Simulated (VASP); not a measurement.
Input of a VASP 6.6.1 run:

INCAR

```
PREC = Accurate
ENCUT = 600
EDIFF = 1E-6
ISMEAR = 0
SIGMA = 0.01
LREAL = F
LASPH = T
NELM = 120
ALGO = Normal
ISIF = 2
LWAVE = F
LCHARG = T
GGA = PE
LELF = T
LVHAR = T
NBANDS = 11
GGA_COMPAT = F
```

File KPOINTS:

```
Automatic mesh
0
Gamma
  2 2 2
```

POSCAR

```
BeS
1.0
    0.0000000000      2.4100000000      2.4100000000
    2.4100000000      0.0000000000      2.4100000000
    2.4100000000      2.4100000000      0.0000000000
Be S
1 1
Direct
    0.0000000000      0.0000000000      0.0000000000
    0.2445238200      0.2020671100      0.2514428100
```

Potentials or basis: VASP PAW PBE potentials, release 64 (Be, S).

Launch:

```bash
$ cat potpaw_PBE.64/Be/POTCAR potpaw_PBE.64/S/POTCAR > POTCAR
$ mpirun -np 1 vasp_std > vasp.out
```

Estimate the band gap on the k mesh.

2.31 eV, indirect (least direct gap 4.84 eV).

Estimate the pressure.

17.0 GPa.

What does it give for the largest force?

1.694 eV/Å.

Stress tensor (GPa, compression positive):
```
16.87  3.27  2.32
 3.27 17.29  2.90
 2.32  2.90 16.76
```

Caveat: the k points lie up to 1.13 Å⁻¹ apart; forces of over 1 eV/Å act on the atoms, so gaps and moduli don't describe the material at rest. PBE gaps usually lie below the measured ones, often by a third to a half.

The PBE single point behind this (2 atoms in its input) took 14 s of wall time on one MPI rank of AMD EPYC 7R13. The host was shared, so the time is rough.
